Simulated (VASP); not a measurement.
Set up this calculation in VASP 6.6.1, as the native input.

- Task: single point
- Functional: PBEsol
- Dispersion: D3(BJ)
- Potentials or basis: VASP PAW PBE potentials, release 64 (Pt, Se)
- Cutoff: 500 eV
- k mesh: 12 × 12 × 8
- Occupations: gaussian, width 0.15 eV
- Spin: no spin polarisation
- Dipole correction: no
- Further INCAR settings: ALGO = Normal; EDIFF = 1e-06; NBANDS = 18

The structure of PtSe2 lies in POSCAR:

```
PtSe2
1.0
    3.8442346898      0.0000000000      0.0000000000
   -1.9221173449      3.3292048995      0.0000000000
    0.0000000000      0.0000000000      4.3793521586
Pt Se
1 2
Direct
    0.0000000000      0.0000000000      0.0000000000
    0.3333333333      0.6666666667      0.2937509639
    0.6666666667      0.3333333333      0.7062490361
```

This cell differs from its parent crystal: atoms shifted along a free coordinate, c/a of the conventional cell at fixed volume 1.1392.

These files were run (other wordings do the same):

INCAR

```
ALGO = Normal
EDIFF = 1E-6
ENCUT = 500
GGA = PS
GGA_COMPAT = False
ISIF = 2
ISMEAR = 0
IVDW = 12
LASPH = True
LCHARG = False
LREAL = False
LWAVE = False
NBANDS = 18
NELM = 120
PREC = Accurate
SIGMA = 0.15
```

KPOINTS

```
k-points
0
Gamma
  12 12 8
```

Potentials or basis: VASP PAW PBE potentials, release 64 (Pt, Se).

Launch:

```bash
$ cat potpaw_PBE.64/Pt/POTCAR potpaw_PBE.64/Se/POTCAR > POTCAR
$ mpirun -np 1 vasp_std > vasp.out
```

It gave:

```yaml
Pressure: -6.3 GPa
Largest_force: 1.243 eV/Å
Band_gap_on_the_k_mesh: zero (bands 11 and 12 overlap by 0.39 eV)
Dispersion_energy_per_atom: -0.464 eV
```

Caveat: the stress differs along the axes, from -8 to -2 GPa; the PAW data sets were made with another functional, which shifts forces and pressure a little; spin-orbit coupling is left out, which moves the levels of the heavy elements.

It took 86 s on 1 thread of Intel Xeon 8481C, with other jobs on the host, peak memory 0.27 GiB.
